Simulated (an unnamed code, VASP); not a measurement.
## One calculation of La2O3, two programs

```
La O
1.0
     3.98417    0.00000    0.00000
     0.00000    3.98417    0.00000
     0.00000    0.00000    6.15339
La O
2 3
Direct
  0.00000 0.50000 0.00000
  0.50000 0.00000 0.00000
  0.50000 0.50000 0.24300
  0.50000 0.50000 0.75700
  0.50000 0.50000 0.50000
```

Alike in both runs: task relaxation of cell and atoms; functional PBE; k mesh 4 × 4 × 4; occupations gaussian, width 0.1 eV; no spin polarisation.

|  | VASP | unnamed code |
| --- | --- | --- |
| version | VASP 6.6.1 | unnamed code |
| potentials or method | VASP PAW PBE potentials, release 64 (La, O), cutoff 600 eV | scalar-relativistic, plane waves, PAW |
| valence electrons in the cell | 40 | 40 |

The unnamed code gave:

```
gap on the k mesh at the Fermi level, each at its own relaxed structure (eV) : none
relaxed volume (Å³/atom)                                                     : 24.12
relaxed cell length with the largest relative difference (Å)                 : 5.922
```

**Question.** Which values does VASP return?

**Answer.** gap on the k mesh at the Fermi level, each at its own relaxed structure (eV): none; relaxed volume (Å³/atom): 24.02; relaxed cell length with the largest relative difference (Å): 5.912.

A gap of «none» marks a metal or a gap that the smearing closes.

The k mesh is coarse, so the values compare programs but aren't converged. Neither program's run includes spin-orbit coupling. Noted on VASP's run: the volume moved by over 15 %.

How long it took:

- unnamed code: 36 s of wall time on 1 thread of an Intel Xeon Platinum 8488C (Sapphire Rapids), started by `dft run input.yaml --threads 1 --pin off --max-ram 2560MiB --backend cpu --events-out ev --progress --plain --runs-dir out`.

Each time is that of a single run on a shared host, so it is rough. The unnamed code's time covers its whole relaxation, of 10 steps. The unnamed code was a development build.
